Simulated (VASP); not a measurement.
# Pd (Fm-3m) in VASP: single point with PBEsol

Aim: the single point of Pd with PBEsol.

Everything below comes from runs of VASP 6.6.1. Logs are shortened: lines on timing, memory, paths and dates and some standing lists are left out, and cuts for length are marked.

### 1 The cell of the first run

It takes space group Fm-3m (No. 225, cubic). The conventional cell has a = 3.875 Å, b = 3.875 Å, c = 3.875 Å, α = 90.00°, β = 90.00°, γ = 90.00°. Within 3.6 Å of Pd (site symmetry m-3m) lie 12 Pd at 2.74 Å.

### 2 Single point, PBEsol

File INCAR:

```
PREC = Accurate ; ENCUT = 500
EDIFF = 1E-6 ; ISMEAR = 1
SIGMA = 0.1 ; LREAL = F
LASPH = T ; NELM = 120
ALGO = Normal ; ISIF = 2
LWAVE = F ; LCHARG = F
GGA = PS ; NBANDS = 11
GGA_COMPAT = F
```

File KPOINTS:

```
Automatic mesh
0
Gamma
  19 19 19
```

File POSCAR:

```
Pd
1.0
    0.0000000000      1.9376287842      1.9376287842
    1.9376287842      0.0000000000      1.9376287842
    1.9376287842      1.9376287842      0.0000000000
Pd
1
Direct
    0.0000000000      0.0000000000      0.0000000000
```

Potentials or basis: VASP PAW PBE potentials, release 64 (Pd).

Launch:

```sh
$ cat potpaw_PBE.64/Pd/POTCAR > POTCAR
$ mpirun -np 1 vasp_std > vasp.out
```

OUTCAR:

```text
PREC = Accurate
   ENCUT = 500
   EDIFF = 1E-6
   ISMEAR = 1
   LREAL = F
   LASPH = T
   NELM = 120
   ISIF = 2
   GGA = PS

 ion  position               nearest neighbor table
   1  0.000  0.000  0.000-

  LATTYP: Found a face centered cubic cell.
 ALAT       =     3.8752575684

  Lattice vectors:

 A1 = (   0.0000000000,   1.9376287842,   1.9376287842)
 A2 = (   1.9376287842,   0.0000000000,   1.9376287842)
 A3 = (   1.9376287842,   1.9376287842,   0.0000000000)

Analysis of symmetry for initial positions (statically):
=====================================================================
 Subroutine PRICEL returns:
 Original cell was already a primitive cell.

 Routine SETGRP: Setting up the symmetry group for a
 face centered cubic supercell.

 Subroutine GETGRP returns: Found 48 space group operations
 (whereof 48 operations were pure point group operations)
 out of a pool of 48 trial point group operations.

The static configuration has the point symmetry O_h .

Analysis of symmetry for dynamics (positions and initial velocities):
=====================================================================
 Subroutine PRICEL returns:
 Original cell was already a primitive cell.

 Routine SETGRP: Setting up the symmetry group for a
 face centered cubic supercell.

 Subroutine GETGRP returns: Found 48 space group operations
 (whereof 48 operations were pure point group operations)
 out of a pool of 48 trial point group operations.

The dynamic configuration has the point symmetry O_h .

 Subroutine INISYM returns: Found 48 space group operations
 (whereof 48 operations are pure point group operations),
 and found     1 'primitive' translations

----------------------------------------------------------------------------------------

                                     Primitive cell

  volume of cell :      14.5493

  direct lattice vectors                    reciprocal lattice vectors
     0.000000000  1.937628784  1.937628784    -0.258047364  0.258047364  0.258047364
     1.937628784  0.000000000  1.937628784     0.258047364 -0.258047364  0.258047364
     1.937628784  1.937628784  0.000000000     0.258047364  0.258047364 -0.258047364

  length of vectors
     2.740220905  2.740220905  2.740220905     0.446951145  0.446951145  0.446951145

  position of ions in fractional coordinates (direct lattice)
     0.000000000  0.000000000  0.000000000

  ion indices of the primitive-cell ions
   primitive index   ion index
                 1           1

----------------------------------------------------------------------------------------

 KPOINTS: Automatic mesh

Automatic generation of k-mesh.
 Grid dimensions read from file:
 generate k-points for:   19   19   19

 Generating k-lattice:

  Cartesian coordinates                     Fractional coordinates (reciprocal lattice)
    -0.013581440  0.013581440  0.013581440     0.052631579  0.000000000  0.000000000
     0.013581440 -0.013581440  0.013581440     0.000000000  0.052631579  0.000000000
     0.013581440  0.013581440 -0.013581440     0.000000000  0.000000000  0.052631579

  Length of vectors
     0.023523744  0.023523744  0.023523744

  Shift w.r.t. Gamma in fractional coordinates (k-lattice)
     0.000000000  0.000000000  0.000000000

 Subroutine IBZKPT returns following result:
 ===========================================

 Found    220 irreducible k-points:

 Following reciprocal coordinates:
            Coordinates               Weight
  0.000000  0.000000  0.000000      1.000000
  0.052632  0.000000  0.000000      8.000000
  0.105263  0.000000  0.000000      8.000000
  0.157895  0.000000  0.000000      8.000000
  0.210526  0.000000  0.000000      8.000000
  0.263158  0.000000  0.000000      8.000000
[... 16 lines left out ...]
 -0.315789  0.052632  0.000000     24.000000
 -0.263158  0.052632  0.000000     24.000000
 [... further k-points ...]
   k-points           NKPTS =    220   k-points in BZ     NKDIM =    220   number of bands    NBANDS=     11
   number of dos      NEDOS =    301   number of ions     NIONS =      1
   total plane-waves  NPLWV =   8000
   dimension x,y,z NGX =    20 NGY =   20 NGZ =   20
   dimension x,y,z NGXF=    40 NGYF=   40 NGZF=   40
   ions per type =               1
   NGX,Y,Z   is equivalent  to a cutoff of  12.13, 12.13, 12.13 a.u.
   NGXF,Y,Z  is equivalent  to a cutoff of  24.27, 24.27, 24.27 a.u.
 SYSTEM =  unknown system
   PREC   = accura    normal or accurate (medium, high low for compatibility)
   ISTART =      0    job   : 0-new  1-cont  2-samecut
   ICHARG =      2    charge: 1-file 2-atom 10-const
   ISPIN  =      1    spin polarized calculation?
   LNONCOLLINEAR =      F non collinear calculations
   LSORBIT =      F    spin-orbit coupling
   LASPH  =      T    aspherical Exc in radial PAW
   ENCUT  =  500.0 eV  36.75 Ry    6.06 a.u.   5.00  5.00  5.00*2*pi/ulx,y,z
   NELM   =    120;   NELMIN=  2; NELMDL= -5     # of ELM steps
   EDIFF  = 0.1E-05   stopping-criterion for ELM
   LREAL  =      F    real-space projection
   EDIFFG = 0.1E-04   stopping-criterion for IOM
   NSW    =      0    number of steps for IOM
   IBRION =     -1    ionic relax: 0-MD 1-quasi-New 2-CG
   NFREE  =      0    steps in history (QN), initial steepest desc. (CG)
   ISIF   =      2    stress and relaxation
   ISYM   =      2    0-nonsym 1-usesym 2-fastsym
   POTIM  = 0.5000    time-step for ionic-motion
   TEBEG  =    0.0;   TEEND  =   0.0 temperature during run
   PSTRESS=    0.0 pullay stress
   NELECT =      10.0000    total number of electrons
   NUPDOWN=      -1.0000    fix difference up-down
   EMIN   =  10.00;   EMAX   =-10.00  energy-range for DOS
   EFERMI =   0.00;   METHOD = LEGACY
   ISMEAR =     1;   SIGMA  =   0.10  broadening in eV -4-tet -1-fermi 0-gaus
   EFERMI_NEDOS =   21; number of points for ismear=-14 and -15
   IALGO  =     38    algorithm
   IMIX   =      4    mixing-type and parameters
     AMIX     =   0.40;   BMIX     =  1.00
     AMIX_MAG =   1.60;   BMIX_MAG =  1.00
  volume/ion in A,a.u.               =      14.55        98.18
  Fermi-wavevector in a.u.,A,eV,Ry     =   1.444755  2.730191 28.399678  2.087317
  Thomas-Fermi vector in A             =   2.563014
   LORBIT       =      0    0 simple, 1 ext, 2 COOP (PROOUT), +10 PAW based schemes
   GGA     = PS    functional components
   LHFCALC =     F    Hartree Fock is set to
   AEXX    =    0.0000 exact exchange contribution
   IVDW    =     0    specifies the selected vdW correction
   LEPSILON=     F    determine dielectric tensor
   LRPA    =     F    only Hartree local field effects (RPA)
 non-spin polarized calculation
 Methfessel and Paxton  Order N= 1 SIGMA  =   0.10
  energy-cutoff  :      500.00
  volume of cell :       14.55
 maximum number of plane-waves:       381
   NGX =  9   NGY =  9   NGZ =  9

 number of electron      10.0000002 magnetization

 Free energy of the ion-electron system (eV)
  ---------------------------------------------------
  ext. energy  EPLUGINS =         0.00000000
  ---------------------------------------------------
  free energy    TOTEN  =        -5.95735489 eV

  energy without entropy =       -5.95650943  energy(sigma->0) =       -5.95707307

 E-fermi :   9.8670     XC(G=0): -13.4646

 val. band max:        9.8661885511   @ k =   0.4737   0.1053   0.0000
 cond. band min:       9.8680210429   @ k =  -0.3684   0.4211   0.2105
 fundamental gap:      0.0018324918
 Fermi energy:         9.8670151635

 k-point     1 :       0.0000    0.0000    0.0000
  band No.  band energies     occupation
      1       2.5064      2.00000
      2       6.9423      2.00000
      3       6.9423      2.00000
      4       6.9423      2.00000
      5       8.6125      2.00000
      6       8.6125      2.00000
      7      26.9857      0.00000
      8      31.8348      0.00000
      9      31.8348      0.00000
     10      31.8348      0.00000
     11      35.9229      0.00000

 k-point     2 :       0.0526    0.0000    0.0000
  band No.  band energies     occupation
      1       2.6087      2.00000
      2       6.9046      2.00000
      3       6.9786      2.00000
      4       6.9786      2.00000
      5       8.5945      2.00000
      6       8.5945      2.00000
      7      27.0994      0.00000
      8      31.1417      0.00000
      9      31.9554      0.00000
     10      31.9554      0.00000
     11      35.9673      0.00000

 k-point     3 :       0.1053    0.0000    0.0000
  band No.  band energies     occupation
      1       2.9057      2.00000
      2       6.8081      2.00000
      3       7.0749      2.00000
      4       7.0749      2.00000
      5       8.5548      2.00000
      6       8.5548      2.00000
      7      27.3709      0.00000
      8      29.7006      0.00000
      9      32.3004      0.00000
     10      32.3004      0.00000
     11      36.0064      0.00000

 k-point     4 :       0.1579    0.0000    0.0000
  band No.  band energies     occupation
      1       3.3606      2.00000
      2       6.7066      2.00000
      3       7.1899      2.00000
      4       7.1899      2.00000
      5       8.5389      2.00000
      6       8.5389      2.00000
      7      27.3064      0.00000
      8      28.4068      0.00000
      9      32.8139      0.00000
     10      32.8139      0.00000
     11      36.1687      0.00000
[... 239 lines left out ...]
 k-point    22 :      -0.3684    0.0526    0.0000
  band No.  band energies     occupation
      1       4.5562      2.00000
      2       6.9688      2.00000
      3       7.0488      2.00000
      4       8.6040      2.00000
      5       9.3728      2.00000
      6      10.1982     -0.00003
      7      19.5685      0.00000
      8      26.8631      0.00000
      9      30.7870      0.00000
     10      32.3385      0.00000
     11      35.9708      0.00000

 k-point    23 :      -0.3158    0.0526    0.0000
  band No.  band energies     occupation
      1       4.5833      2.00000
      2       7.0734      2.00000
      3       7.1501      2.00000
      4       7.7890      2.00000
      5       9.0319      2.00000
      6       9.6683      2.01668
      7      21.4152      0.00000
      8      27.3210      0.00000
      9      31.3383      0.00000
     10      33.5771      0.00000
     11      35.7026      0.00000

 k-point    24 :      -0.2632    0.0526    0.0000
  band No.  band energies     occupation
      1       4.4789      2.00000
      2       6.9976      2.00000
      3       7.2467      2.00000
      4       7.2557      2.00000
      5       8.6966      2.00000
      6       9.2562      2.00000
      7      23.3614      0.00000
      8      27.8129      0.00000
      9      31.9447      0.00000
     10      34.8674      0.00000
     11      34.9703      0.00000

 [... further k-points ...]

------------------------ aborting loop because EDIFF is reached ----------------------------------------

  FORCE on cell =-STRESS in cart. coord.  units (eV):
  Direction    XX          YY          ZZ          XY          YZ          ZX
  --------------------------------------------------------------------------------------
  -------------------------------------------------------------------------------------
  Total       -0.0205717     -0.0205717     -0.0205717      0.0000000      0.0000000      0.0000000
  in kB       -2.2653641     -2.2653641     -2.2653641      0.0000000      0.0000000      0.0000000
  external PRESSURE =      -2.2653641 kB  Pullay stress =       0.0000000 kB

 VOLUME and BASIS-vectors are now :
 -----------------------------------------------------------------------------
  energy-cutoff  :      500.00
  volume of cell :       14.55
      direct lattice vectors                 reciprocal lattice vectors
     0.000000000  1.937628784  1.937628784    -0.258047364  0.258047364  0.258047364
     1.937628784  0.000000000  1.937628784     0.258047364 -0.258047364  0.258047364
     1.937628784  1.937628784  0.000000000     0.258047364  0.258047364 -0.258047364

 POSITION                                       TOTAL-FORCE (eV/Angst)
 -----------------------------------------------------------------------------------
      0.00000      0.00000      0.00000         0.000000      0.000000      0.000000
 -----------------------------------------------------------------------------------
    total drift:                                0.000000     -0.000000     -0.000000

  FREE ENERGIE OF THE ION-ELECTRON SYSTEM (eV)
  ---------------------------------------------------
  free  energy   TOTEN  =        -5.9573548895 eV

  energy  without entropy=       -5.9565094328  energy(sigma->0) =       -5.95707307
```

Run time: 37 s. Hardware: 1 thread of Intel Xeon (Emerald Rapids), shared host; peak memory 0.15 GiB.

Results:

```yaml
Free_energy: -5.9574 eV
Pressure: -0.2 GPa
Band_gap_on_the_k_mesh: zero (bands 5 and 6 overlap by 1.60 eV)
```

Caveat: the PAW data sets were made with another functional, which shifts forces and pressure a little.
